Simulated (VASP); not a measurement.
Runs of VASP 6.6.1 on FePt. The structure is that of space group P4/mmm (No. 123), or close to it. The cells are those of the table. 

| task | level | potentials or basis | fixed moment (μB) | cell | k mesh | cutoff (eV) | smearing | gap on the mesh (eV) | pressure (GPa) | moment (μB) | relaxed volume (Å³/atom) |
| --- | --- | --- | --- | --- | --- | --- | --- | --- | --- | --- | --- |
| single point | PBEsol | VASP PAW PBE potentials, release 64 (Pt_sv_GW, Fe_sv) | - | a = 2.668, b = 2.668, c = 3.644 Å, 2 atoms | 10 × 10 × 7 | 690 | fermi-dirac 0.05 eV | none | (c) | 3.19 | - |
| relaxation of cell and atoms | revPBE | VASP PAW PBE potentials, release 64 (Pt, Fe) | - | relaxed from a = 2.724, b = 2.724, c = 3.720 Å, 2 atoms | 10 × 10 × 7 | 600 | fermi-dirac 0.05 eV | none | 0.1 | (b) | 14.24 |
| single point | PBE | VASP PAW PBE potentials, release 64 (Pt_sv_GW, Fe_sv) | - | a = 2.724, b = 2.724, c = 3.720 Å, 2 atoms | 8 × 8 × 6 | 690 | fermi-dirac 0.1 eV | none | (a) | 3.34 | - |
| relaxation of cell and atoms | revPBE+D4 | VASP PAW PBE potentials, release 64 (Pt, Fe) | - | relaxed from a = 2.724, b = 2.724, c = 3.720 Å, 2 atoms | 10 × 10 × 7 | 600 | fermi-dirac 0.05 eV | none | 0.0 | 3.27 | 13.59 |
| single point | PBE | VASP PAW PBE potentials, release 64 (Pt_sv_GW, Fe_sv) | 6.0 | a = 2.724, b = 2.724, c = 3.720 Å, 2 atoms | 8 × 8 × 6 | 690 | fermi-dirac 0.05 eV | - | 41.1 | 6.00 | - |

Alike in all rows: spin collinear, ferromagnetic start.

Fill in the values left out.

(a) 2.9; (b) 3.35; (c) 8.0.

Caveats: spin-orbit coupling is left out, which moves the levels of the heavy elements; the PAW data sets were made with another functional, which shifts forces and pressure a little (at least some runs); the cell stands under pressure (at least some runs); the stress differs along the axes, from 30 to 46 GPa (at least some runs); the total moment is fixed, so each spin has its own Fermi level and the state may be an excited one (at least some runs).

A k mesh can miss the band edges, and the runs leave out spin-orbit coupling on Pt.

A gap of «none» marks levels without a gap at the run's occupations.

The runs don't all hold the same shells in valence.

Wall times with 2 atoms in the input: PBE single point (2 runs), 76 to 83 s each; PBEsol single point, 1.9 min; revPBE+D4 cell relaxation, 2.5 min; revPBE cell relaxation, 2.9 min. They ran on one MPI rank of various AMD EPYC and Intel Xeon processors. Launch command: `mpirun -np 1 vasp_std > vasp.out`. The times give a sense of scale, and aren't a controlled comparison. The hosts were shared with other jobs, which can slow a run.
